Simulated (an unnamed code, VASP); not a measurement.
CoPdO2: VASP beside the unnamed code

Contents of INCAR:

```
ALGO     = Normal         # electronic algorithm
EDIFF    = 1E-6           # SCF threshold, eV
ENCUT    = 700            # plane-wave cutoff, eV
GGA      = PE             # functional
GGA_COMPAT= False        
ISIF     = 2              # what is computed and relaxed
ISMEAR   = -1             # smearing method
ISPIN    = 2              # spin polarisation
LASPH    = True           # aspherical terms in the spheres
LCHARG   = False          # write CHGCAR
LMAXMIX  = 4              # l up to which the mixer works
LORBIT   = 11             # projections on sites
LREAL    = False          # projectors in reciprocal space
LWAVE    = False          # write WAVECAR
MAGMOM   = 0 4 0 0        # initial moments
NBANDS   = 36             # bands
NELM     = 200            # most SCF steps
NUPDOWN  = 4.0            # fixed moment
PREC     = Accurate       # precision mode
SIGMA    = 0.05           # smearing width, eV
```

File KPOINTS:

```
k-points
0
Gamma
  9 9 9
```

The input POSCAR:

```
CoPdO2
1.0
    1.4316899074      0.8265865534      5.9577715763
   -1.4316899074      0.8265865534      5.9577715763
    0.0000000000     -1.6531731068      5.9577715763
Pd Co O
1 1 2
Direct
    0.0000000000      0.0000000000      0.0000000000
    0.5000000000      0.5000000000      0.5000000000
    0.1124760000      0.1124760000      0.1124760000
    0.8875240000      0.8875240000      0.8875240000
```

input.yaml

```yaml
crystal:
  lattice:
    - [1.4316899074, 0.8265865534, 5.9577715763]
    - [-1.4316899074, 0.8265865534, 5.9577715763]
    - [0.0, -1.6531731068, 5.9577715763]
  atoms:
    - { symbol: Pd, position: [0.0, 0.0, 0.0] }
    - { symbol: Co, position: [0.5, 0.5, 0.5], spin: 4.0 }
    - { symbol: O, position: [0.112476, 0.112476, 0.112476] }
    - { symbol: O, position: [0.887524, 0.887524, 0.887524] }
hamiltonian:
  xc: pbe
  pseudopotentials: { kind: paw }
magnetization:
  spin_polarized: true
  initial_magnetization: 4.0
  spin_locking: { lock_magnetization: hard }
kpoints:
  mp_grid: { grid: [9, 9, 9] }
scf:
  occupations: { method: fermi_dirac, width: 0.05 }
  lower_state_search: "off"
output:
  forces: true
  stress: true
  eigenvalues: true
```

Alike in both runs: task single point; functional PBE; k mesh 9 × 9 × 9; occupations fermi-dirac, width 0.05 eV; collinear spin; fixed moment 4 μB.

|  | VASP | unnamed code |
| --- | --- | --- |
| version | VASP 6.6.1 | unnamed code |
| potentials or method | VASP PAW PBE potentials, release 64 (Pd_sv_GW, Co_sv, O) | unnamed-code PAW |
| plane-wave cutoff (eV) | 700 | 420 |
| valence electrons in the cell | 47 | 47 |

|  | VASP | unnamed code | unnamed code less VASP |
| --- | --- | --- | --- |
| pressure (GPa) | 19.3 | 19.9 | +0.62 |
| traceless stress, the component that is largest in VASP (GPa) | 1.19 | 1.09 | -0.105 |
| rms of the force components (eV/Å) | 0.919 | 0.922 | +0.0029 |
| net moment per atom (μB) | 1.00 | 1.00 | 0.000 |
| size of the moment on the site where the two differ most (μB) | 2.70 | 2.61 | -0.094 |

Site moments also hang on the region over which each program counts them. Atom by atom the forces differ by 0.003 eV/Å (rms over components). With one functional, cell and mesh, what is left measures potentials, basis and numerics.

Cost of the runs:

- unnamed code: 11 s of wall time on 2 threads of an Arm Neoverse V2, started by `dft run input.yaml --threads 2 --pin off --max-ram 5632MiB --backend cpu --events-out ev --progress --plain --runs-dir out`.

Each run was timed once on a shared host, so it is rough. A run may also have computed things that aren't shown. The unnamed code was a development build. These times show the scale of the cost.
